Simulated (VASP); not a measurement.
Wanted: the native input for a VASP 6.6.1 run.

| Quantity | Value |
| --- | --- |
| Task | single point |
| Functional | PBE |
| Potentials or basis | VASP PAW PBE potentials, release 64 (Ta_pv, C) |
| Cutoff | 600 eV |
| k mesh | 16 × 16 × 12 |
| Occupations | gaussian, width 0.1 eV |
| Spin | no spin polarisation |
| Dipole correction | no |
| Further INCAR settings | ALGO = Normal; EDIFF = 1e-06; NBANDS = 23 |

The structure of TaC lies in POSCAR:

```
TaC
1.0
    2.1929466370      2.1929466370      0.0000000000
   -2.2488891532      2.2488891532      0.0000000000
    0.0000000000      0.0000000000      4.4977783065
Ta C
2 2
Direct
    0.0000000000      0.0000000000      0.0000000000
    0.5000000000      0.5000000000      0.5000000000
    0.5000000000      0.5000000000      0.0000000000
    0.0000000000      0.0000000000      0.5000000000
```

This cell differs from its parent crystal: uniaxial strain along a: -2.0 %.

One way to write it, as run:

INCAR

```
SYSTEM = TaC
  PREC = Accurate
  ENCUT = 600
  EDIFF = 1E-6
  ISMEAR = 0
  SIGMA = 0.1
  LREAL = .FALSE.
  LASPH = .TRUE.
  NELM = 120
  ALGO = Normal
  ISIF = 2
  LWAVE = .FALSE.
  LCHARG = .FALSE.
  GGA = PE
  NBANDS = 23
  GGA_COMPAT = .FALSE.
```

KPOINTS

```
regular mesh
0
G
  16 16 12
  0 0 0
```

Potentials or basis: VASP PAW PBE potentials, release 64 (Ta_pv, C).

The run is started by

```sh
$ cat potpaw_PBE.64/Ta_pv/POTCAR potpaw_PBE.64/C/POTCAR > POTCAR
$ mpirun -np 1 vasp_std > vasp.out
```

It gave:

| Item | Value |
| --- | --- |
| Pressure | 4.2 GPa |
| Band gap on the k mesh | zero (bands 15 and 16 overlap by 4.77 eV) |

Caveat: the cell differs from its parent crystal (uniaxial strain along a: -2.0 %); the stress differs along the axes, from -1 to 7 GPa; spin-orbit coupling is left out, which moves the levels of the heavy elements.

It took 9.2 min on 1 thread of Oxide Virtual Turin-like Processor, with other jobs on the host, peak memory 0.63 GiB.
